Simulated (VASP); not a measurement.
# Ge2BiP3 (P-3m1) in VASP: a series of runs

Runs on Ge2BiP3. Level: PBE. Tasks: relaxation of cell and atoms, single point.

All numbers are computed with VASP 6.6.1; they aren't measurements. Logs are shortened: lines on timing, memory, paths and dates and some standing lists are left out, and cuts for length are marked.

## 1. The cell of the first run

It takes space group P-3m1 (No. 164, trigonal). Conventional cell: a = 4.644 Å, b = 4.644 Å, c = 5.688 Å, α = 90.00°, β = 90.00°, γ = 120.00°. Ge (site symmetry 3m) has 8 P at 2.84 Å and 3 Bi at 3.28 Å and 3 Ge at 3.28 Å within 3.7 Å. Bi (site symmetry -3m) has 8 P at 2.84 Å and 6 Ge at 3.28 Å within 3.7 Å. P (site symmetry 3m) has 5 Ge at 2.84 Å and 3 Bi at 2.84 Å and 6 P at 3.28 Å within 3.7 Å. Within 3.7 Å of P (site symmetry -3m) lie 6 Ge at 2.84 Å and 2 Bi at 2.84 Å and 6 P at 3.28 Å.

## 2. Relaxation of cell and atoms, PBE

The input, INCAR:

```
SYSTEM = Ge2BiP3
ALGO = Normal
EDIFF = 1E-6
EDIFFG = -0.04
ENCUT = 600
GGA = PE
IBRION = 2
ISIF = 3
ISMEAR = 0
LASPH = .True.
LCHARG = .False.
LREAL = .False.
LWAVE = .False.
NELM = 60
NSW = 90
PREC = Accurate
SIGMA = 0.1
```

The input, KPOINTS:

```
k-points
0
Gamma
  6 6 4
  0 0 0
```

The input, POSCAR:

```
Ge2BiP3
1.0
    4.6442256000      0.0000000000      0.0000000000
   -2.3221128000      4.0220173500      0.0000000000
    0.0000000000      0.0000000000      5.6879914800
Ge Bi P
2 1 3
Direct
    0.6666666700      0.3333333300      0.3333333300
    0.3333333300      0.6666666700      0.6666666700
    0.0000000000      0.0000000000      0.0000000000
    0.6666666700      0.3333333300      0.8333333300
    0.3333333300      0.6666666700      0.1666666700
    0.0000000000      0.0000000000      0.5000000000
```

Potentials or basis: VASP PAW PBE potentials, release 64 (Ge_d, Bi_d, P).

Command:

```
cat potpaw_PBE.64/Ge_d/POTCAR potpaw_PBE.64/Bi_d/POTCAR potpaw_PBE.64/P/POTCAR > POTCAR
mpirun -np 1 vasp_std > vasp.out
```

OUTCAR:

```text
SYSTEM = Ge2BiP3
   EDIFF = 1E-6
   EDIFFG = -0.04
   ENCUT = 600
   GGA = PE
   IBRION = 2
   ISIF = 3
   ISMEAR = 0
   LASPH = .True.
   LREAL = .False.
   NELM = 60
   NSW = 90
   PREC = Accurate

 ion  position               nearest neighbor table
   1  0.667  0.333  0.333-   5 2.84   5 2.84   6 2.84   4 2.84   4 2.84   6 2.84   6 2.84   5 2.84
                             3 3.28   3 3.28   3 3.28
   2  0.333  0.667  0.667-   4 2.84   4 2.84   6 2.84   5 2.84   5 2.84   6 2.84   6 2.84   4 2.84
                             3 3.28   3 3.28   3 3.28
   3  0.000  0.000  0.000-   4 2.84   5 2.84   6 2.84   6 2.84   5 2.84   4 2.84   4 2.84   5 2.84
                             1 3.28   2 3.28   2 3.28   1 3.28   2 3.28   1 3.28
   4  0.667  0.333  0.833-   2 2.84   2 2.84   3 2.84   1 2.84   1 2.84   3 2.84   3 2.84   2 2.84

   5  0.333  0.667  0.167-   1 2.84   1 2.84   3 2.84   2 2.84   2 2.84   3 2.84   3 2.84   1 2.84

   6  0.000  0.000  0.500-   1 2.84   2 2.84   3 2.84   3 2.84   2 2.84   1 2.84   1 2.84   2 2.84

  LATTYP: Found a hexagonal cell.
 ALAT       =     4.6442256000
 C/A-ratio  =     1.2247448703

  Lattice vectors:

 A1 = (   4.6442256000,   0.0000000000,   0.0000000000)
 A2 = (  -2.3221128000,   4.0220173500,   0.0000000000)
 A3 = (   0.0000000000,   0.0000000000,   5.6879914800)

Analysis of symmetry for initial positions (statically):
=====================================================================
 Subroutine PRICEL returns:
 Original cell was already a primitive cell.

 Routine SETGRP: Setting up the symmetry group for a
 hexagonal supercell.

 Subroutine GETGRP returns: Found 12 space group operations
 (whereof 12 operations were pure point group operations)
 out of a pool of 24 trial point group operations.

The static configuration has the point symmetry D_3d.

Analysis of symmetry for dynamics (positions and initial velocities):
=====================================================================
 Subroutine PRICEL returns:
 Original cell was already a primitive cell.

 Routine SETGRP: Setting up the symmetry group for a
 hexagonal supercell.

 Subroutine GETGRP returns: Found 12 space group operations
 (whereof 12 operations were pure point group operations)
 out of a pool of 24 trial point group operations.

The dynamic configuration has the point symmetry D_3d.

 Subroutine INISYM returns: Found 12 space group operations
 (whereof 12 operations are pure point group operations),
 and found     1 'primitive' translations

----------------------------------------------------------------------------------------
[... 106 lines left out ...]
   ISIF   =      3    stress and relaxation
   ISYM   =      2    0-nonsym 1-usesym 2-fastsym
   POTIM  = 0.5000    time-step for ionic-motion
   TEBEG  =    0.0;   TEEND  =   0.0 temperature during run
   PSTRESS=    0.0 pullay stress
   NELECT =      58.0000    total number of electrons
   NUPDOWN=      -1.0000    fix difference up-down
   EMIN   =  10.00;   EMAX   =-10.00  energy-range for DOS
   EFERMI =   0.00;   METHOD = LEGACY
   ISMEAR =     0;   SIGMA  =   0.10  broadening in eV -4-tet -1-fermi 0-gaus
   EFERMI_NEDOS =   21; number of points for ismear=-14 and -15
   IALGO  =     38    algorithm
   IMIX   =      4    mixing-type and parameters
     AMIX     =   0.40;   BMIX     =  1.00
     AMIX_MAG =   1.60;   BMIX_MAG =  1.00
  volume/ion in A,a.u.               =      17.71       119.50
  Fermi-wavevector in a.u.,A,eV,Ry     =   1.337967  2.528391 24.356550  1.790156
  Thomas-Fermi vector in A             =   2.466474
   LORBIT       =      0    0 simple, 1 ext, 2 COOP (PROOUT), +10 PAW based schemes
   GGA     = PE    functional components
   LHFCALC =     F    Hartree Fock is set to
   AEXX    =    0.0000 exact exchange contribution
   IVDW    =     0    specifies the selected vdW correction
   LEPSILON=     F    determine dielectric tensor
   LRPA    =     F    only Hartree local field effects (RPA)
 conjugate gradient relaxation of ions
 non-spin polarized calculation
 Gauss-broadening in eV      SIGMA  =   0.10
  energy-cutoff  :      600.00
  volume of cell :      106.25
 maximum number of plane-waves:      3610
 NGX is ok and might be reduce to    40

--------------------------------------- Ionic step        1  -------------------------------------------

 number of electron      58.0000003 magnetization

 Free energy of the ion-electron system (eV)
  ---------------------------------------------------
  ext. energy  EPLUGINS =         0.00000000
  ---------------------------------------------------
  free energy    TOTEN  =       -25.58807000 eV

  energy without entropy =      -25.56839724  energy(sigma->0) =      -25.57823362

------------------------ aborting loop because EDIFF is reached ----------------------------------------

  FORCE on cell =-STRESS in cart. coord.  units (eV):
  Direction    XX          YY          ZZ          XY          YZ          ZX
  --------------------------------------------------------------------------------------
  -------------------------------------------------------------------------------------
  Total        5.0802254      5.0802254      4.1882481      0.0000000     -0.0000000      0.0000000
  in kB       76.6085745     76.6085744     63.1577713      0.0000000     -0.0000000      0.0000000
  external PRESSURE =      72.1249734 kB  Pullay stress =       0.0000000 kB
[... 101 lines left out ...]
  FREE ENERGIE OF THE ION-ELECTRON SYSTEM (eV)
  ---------------------------------------------------
  free  energy   TOTEN  =       -25.8461111106 eV

  energy  without entropy=      -25.8196506482  energy(sigma->0) =      -25.83288088

[... ionic steps 4 to 17 ...]

--------------------------------------- Ionic step       18  -------------------------------------------

 number of electron      57.9999990 magnetization

------------------------ aborting loop because EDIFF is reached ----------------------------------------
[... 75 lines left out ...]
--------------------------------------- Ionic step       20  -------------------------------------------

 number of electron      57.9999998 magnetization

 Free energy of the ion-electron system (eV)
  ---------------------------------------------------
  ext. energy  EPLUGINS =         0.00000000
  ---------------------------------------------------
  free energy    TOTEN  =       -26.42747247 eV

  energy without entropy =      -26.42142522  energy(sigma->0) =      -26.42444885

 E-fermi :   7.5412     XC(G=0): -10.8587

 val. band max:        7.5015913370   @ k =   0.0000   0.0000   0.2500
 cond. band min:       7.6348168134   @ k =  -0.1667   0.5000   0.2500
 fundamental gap:      0.1332254763
 Fermi energy:         7.5411527798

 k-point     1 :       0.0000    0.0000    0.0000
  band No.  band energies     occupation
      1     -17.2127      2.00000
      2     -17.2127      2.00000
      3     -17.2054      2.00000
      4     -17.2038      2.00000
      5     -17.2038      2.00000
      6     -17.1830      2.00000
[... 910 lines left out ...]
  FREE ENERGIE OF THE ION-ELECTRON SYSTEM (eV)
  ---------------------------------------------------
  free  energy   TOTEN  =       -26.4274724746 eV

  energy  without entropy=      -26.4214252158  energy(sigma->0) =      -26.42444885

 reached required accuracy - stopping structural energy minimisation
```

Run time: 20 min. Hardware: 1 thread of Intel Xeon Platinum 8488C (Sapphire Rapids), shared host; peak memory 0.33 GiB.

What came out:

- Free energy: -26.4275 eV
- Relaxed volume: 19.57 Å³/atom
- Relaxed cell: a = 4.580 Å, b = 4.580 Å, c = 6.464 Å, α = 90.00°, β = 90.00°, γ = 120.00°
- Space group after relaxing (to 0.1 Å): P-3m1 (No. 164)
- Energy gained by relaxing: 139.9 meV/atom
- Ionic steps: 20
- Pressure after relaxing: 0.0 GPa
- Largest force after relaxing: 0.039 eV/Å
- Band gap on the k mesh: zero (bands 29 and 30 overlap by 2.44 eV)

Forces in eV/Å, atoms in the order of the input:
```
Ge   0.000  0.000 -0.016
Ge   0.000  0.000  0.016
Bi   0.000  0.000  0.000
P    0.000  0.000 -0.039
P    0.000  0.000  0.039
P    0.000  0.000  0.000
```

Stress tensor (GPa, compression positive):
```
 0.02  0.00  0.00
 0.00  0.02  0.00
 0.00  0.00 -0.07
```

Step by step:
```
step  energy change (eV)  largest force (eV/Å)  pressure (GPa)  volume (Å³)
   1              0.0000                0.7084            7.21       106.25
   2             -0.2516                0.6152           -1.84       118.98
   3             -0.2580                0.6315           -0.75       117.05
   4             -0.3325                0.7346           -0.90       116.98
   5             -0.5545                0.5300           -0.62       116.76
   6             -0.4792                1.1582            2.89       116.32
   7             -0.6389                0.1758            0.04       116.62
   8             -0.6503                0.0776            0.59       116.54
   9             -0.7055                0.2582            0.23       117.70
  10             -0.7486                0.5517           -0.13       119.47
  11             -0.8263                0.1239           -0.88       119.80
  12             -0.8263                0.1229           -0.89       119.80
  13             -0.8326                0.1548            0.53       117.24
  14             -0.8331                0.1502            0.29       117.80
  15             -0.8330                0.1475            0.12       117.95
  16             -0.8331                0.1463            0.20       117.88
  17             -0.8365                0.0924            0.02       117.79
  18             -0.8382                0.0489           -0.10       117.68
  19             -0.8383                0.0610           -0.06       117.66
  20             -0.8394                0.0387           -0.01       117.42
```

Final structure:
```yaml
crystal:
  lattice:
    - [4.57994, 0.00000, 0.00000]
    - [-2.28997, 3.96634, 0.00000]
    - [0.00000, 0.00000, 6.46402]
  atoms:
    - { symbol: Ge, position: [0.66667, 0.33333, 0.37304] }
    - { symbol: Ge, position: [0.33333, 0.66667, 0.62696] }
    - { symbol: Bi, position: [0.00000, 0.00000, 0.00000] }
    - { symbol: P, position: [0.66667, 0.33333, 0.77689] }
    - { symbol: P, position: [0.33333, 0.66667, 0.22311] }
    - { symbol: P, position: [0.00000, 0.00000, 0.50000] }
```

Levels at points of the mesh, in eV from the Fermi level:
```
           k point  band 26  band 27  band 28  band 29  band 30  band 31  band 32  band 33
(0.00, 0.00, 0.00)    -2.16    -1.84    -1.84    -1.47    -1.08     0.40     0.40     0.57
(0.50, 0.00, 0.00)    -2.39    -1.99     0.34     0.58     0.97     2.41     3.12     3.28
(0.00, 0.00, 0.50)    -2.77    -2.41    -2.00    -2.00    -1.61    -1.61     0.96     1.59
(0.50, 0.00, 0.50)    -2.61    -1.41     0.32     0.41     0.81     1.35     1.92     2.02
```

Caveat: spin-orbit coupling is left out, which moves the levels of the heavy elements.

## 3. Single point, PBE

This run uses another cell than the first one, of 19.61 Å³/atom.

The input, INCAR:

```
  ALGO = Normal
  EDIFF = 1E-6
  ENCUT = 520
  GGA = PE
  ISIF = 2
  ISMEAR = 0
  LASPH = T
  LCHARG = F
  LREAL = F
  LWAVE = F
  NBANDS = 38
  NELM = 100
  PREC = Accurate
  SIGMA = 0.1
```

The input, KPOINTS:

```
k-points
0
Gamma
  12 12 6
```

The input, POSCAR:

```
Ge2BiP3
1.0
    4.6634157002      0.0000000000      0.0000000000
   -2.3317078501      4.0386364648      0.0000000000
    0.0000000000      0.0000000000      6.2461490689
Ge Bi P
2 1 3
Direct
    0.6666666667      0.3333333333      0.3667102722
    0.3333333333      0.6666666667      0.6332897278
    0.0000000000      0.0000000000      0.0000000000
    0.6666666667      0.3333333333      0.7750134605
    0.3333333333      0.6666666667      0.2249865395
    0.0000000000      0.0000000000      0.5000000000
```

Potentials or basis: VASP PAW PBE potentials, release 64 (Ge_d, Bi_d, P).

Command:

```
cat potpaw_PBE.64/Ge_d/POTCAR potpaw_PBE.64/Bi_d/POTCAR potpaw_PBE.64/P/POTCAR > POTCAR
mpirun -np 1 vasp_std > vasp.out
```

OUTCAR:

```text
EDIFF = 1E-6
   ENCUT = 520
   GGA = PE
   ISIF = 2
   ISMEAR = 0
   LASPH = T
   LREAL = F
   NELM = 100
   PREC = Accurate

 ion  position               nearest neighbor table
   1  0.667  0.333  0.367-   4 2.55   6 2.82   6 2.82   6 2.82   5 2.83   5 2.83   5 2.83
   2  0.333  0.667  0.633-   5 2.55   6 2.82   6 2.82   6 2.82   4 2.83   4 2.83   4 2.83
   3  0.000  0.000  0.000-   4 3.04   5 3.04   4 3.04   5 3.04   4 3.04   5 3.04   6 3.12   6 3.12

   4  0.667  0.333  0.775-   1 2.55   2 2.83   2 2.83   2 2.83   3 3.04   3 3.04   3 3.04
   5  0.333  0.667  0.225-   2 2.55   1 2.83   1 2.83   1 2.83   3 3.04   3 3.04   3 3.04
   6  0.000  0.000  0.500-   1 2.82   2 2.82   1 2.82   2 2.82   1 2.82   2 2.82   3 3.12   3 3.12

  LATTYP: Found a hexagonal cell.
 ALAT       =     4.6634157002
 C/A-ratio  =     1.3393935841

  Lattice vectors:

 A1 = (   4.6634157002,   0.0000000000,   0.0000000000)
 A2 = (  -2.3317078501,   4.0386364648,   0.0000000000)
 A3 = (   0.0000000000,   0.0000000000,   6.2461490689)

Analysis of symmetry for initial positions (statically):
[... 184 lines left out ...]
 val. band max:        7.5796237727   @ k =   0.1667   0.0833   0.3333
 cond. band min:       7.5937952118   @ k =   0.2500   0.1667   0.3333
 fundamental gap:      0.0141714391
 Fermi energy:         7.5841735008

 k-point     1 :       0.0000    0.0000    0.0000
  band No.  band energies     occupation
      1     -17.2189      2.00000
      2     -17.2189      2.00000
      3     -17.2115      2.00000
      4     -17.2115      2.00000
      5     -17.2106      2.00000
      6     -17.1904      2.00000
[... 973 lines left out ...]
     37      12.1860      0.00000
     38      12.8472      0.00000

 [... further k-points ...]

------------------------ aborting loop because EDIFF is reached ----------------------------------------

  FORCE on cell =-STRESS in cart. coord.  units (eV):
  Direction    XX          YY          ZZ          XY          YZ          ZX
  --------------------------------------------------------------------------------------
  -------------------------------------------------------------------------------------
  Total       -0.0189846     -0.0189846     -0.0497650      0.0000000      0.0000000      0.0000000
  in kB       -0.2585591     -0.2585591     -0.6777713      0.0000000      0.0000000      0.0000000
  external PRESSURE =      -0.3982965 kB  Pullay stress =       0.0000000 kB

 VOLUME and BASIS-vectors are now :
 -----------------------------------------------------------------------------
  energy-cutoff  :      520.00
  volume of cell :      117.64
      direct lattice vectors                 reciprocal lattice vectors
     4.663415700  0.000000000  0.000000000     0.214435097  0.123804161  0.000000000
    -2.331707850  4.038636465  0.000000000     0.000000000  0.247608322  0.000000000
     0.000000000  0.000000000  6.246149069     0.000000000  0.000000000  0.160098645

 POSITION                                       TOTAL-FORCE (eV/Angst)
 -----------------------------------------------------------------------------------
      2.33171      1.34621      2.29053         0.000000     -0.000000      0.000691
     -0.00000      2.69242      3.95562        -0.000000      0.000000     -0.000691
      0.00000      0.00000      0.00000         0.000000      0.000000      0.000000
      2.33171      1.34621      4.84085         0.000000      0.000000     -0.002041
     -0.00000      2.69242      1.40530        -0.000000     -0.000000      0.002041
      0.00000      0.00000      3.12307         0.000000      0.000000      0.000000
 -----------------------------------------------------------------------------------
    total drift:                                0.000000     -0.000000     -0.000000

  FREE ENERGIE OF THE ION-ELECTRON SYSTEM (eV)
  ---------------------------------------------------
  free  energy   TOTEN  =       -26.3814753443 eV

  energy  without entropy=      -26.3660872875  energy(sigma->0) =      -26.37378132
```

Wall time 5.8 min (1 thread of Intel Xeon Platinum 8488C (Sapphire Rapids), shared host); peak memory 0.52 GiB.

Results:

- Free energy: -26.3815 eV
- Pressure: 0.0 GPa
- Band gap on the k mesh: zero (bands 29 and 30 overlap by 2.84 eV)

Forces on the atoms (eV/Å):
```
Ge   0.000  0.000  0.001
Ge   0.000  0.000 -0.001
Bi   0.000  0.000  0.000
P    0.000  0.000 -0.002
P    0.000  0.000  0.002
P    0.000  0.000  0.000
```

Levels at points of the mesh, in eV from the Fermi level:
| k point | band 25 | band 26 | band 27 | band 28 | band 29 | band 30 | band 31 | band 32 | band 33 | band 34 |
| --- | --- | --- | --- | --- | --- | --- | --- | --- | --- | --- |
| (0.00, 0.00, 0.00) | -3.69 | -2.32 | -1.86 | -1.79 | -1.79 | -1.36 | 0.29 | 0.29 | 0.63 | 0.63 |
| (0.50, 0.00, 0.00) | -3.02 | -2.40 | -1.85 | 0.12 | 0.34 | 1.23 | 2.12 | 2.82 | 3.39 | 3.46 |
| (0.00, 0.00, 0.50) | -3.40 | -2.88 | -2.62 | -2.12 | -2.12 | -1.81 | -1.81 | 0.89 | 1.60 | 3.47 |
| (0.50, 0.00, 0.50) | -2.98 | -2.28 | -1.36 | 0.35 | 0.43 | 0.77 | 1.09 | 1.58 | 2.06 | 2.67 |

Caveat: spin-orbit coupling is left out, which moves the levels of the heavy elements.

The gap in the log of VASP goes by the Fermi energy; the results here count the filled bands.